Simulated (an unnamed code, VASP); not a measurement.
**W in VASP and in the unnamed code**

```xyz
6
Lattice="3.1348 0.0000 0.0000 0.0000 3.1348 0.0000 0.0000 0.0000 23.8371" Properties=species:S:1:pos:R:3 pbc="T T T"
W     0.7837    0.7837    8.1584
W     2.3511    2.3511    9.5391
W     0.7837    0.7837   11.1560
W     2.3511    2.3511   12.6811
W     0.7837    0.7837   14.2980
W     2.3511    2.3511   15.6787
```

Alike in both runs: functional LDA; k mesh 13 × 13 × 1; occupations fermi-dirac, width 0.08 eV; no spin polarisation.

The unnamed code relaxed the structure, and its values are those at the end. VASP's run is a single point on that final structure, the one shown.

```csv
,VASP,unnamed code
version,VASP 6.6.1,unnamed code
potentials or method,"VASP PAW LDA potentials, release 64 (W_sv)","PAW with the unnamed code's default frozen-core files, scalar-relativistic"
plane-wave cutoff (eV),520,420
valence electrons in the cell,84,84
```

VASP gave:

```
rms of the force components (eV/Å) : 0.050
```

Task: What did the unnamed code give for the same quantities?

Result: rms of the force components (eV/Å): 0.002.

LDA's correlation is that of Perdew and Zunger in VASP and of Perdew and Wang (1992) in the unnamed code. The unnamed code's warnings: stress scf threshold loose, xc potential rough in thin density.

Neither program's run includes spin-orbit coupling.

Time and hardware:

- unnamed code: 53 s of wall time on 2 threads of an Intel Xeon 6975P-C (Granite Rapids), started by `dft run input.yaml --threads 2 --pin off --max-ram 4096MiB --backend cpu --events-out ev --progress --plain --runs-dir out`.

Each run was timed once on a host shared with other jobs, which can slow it. The unnamed code's time covers its whole relaxation, of 6 steps. The unnamed code was a development build. These times show the scale of the cost.
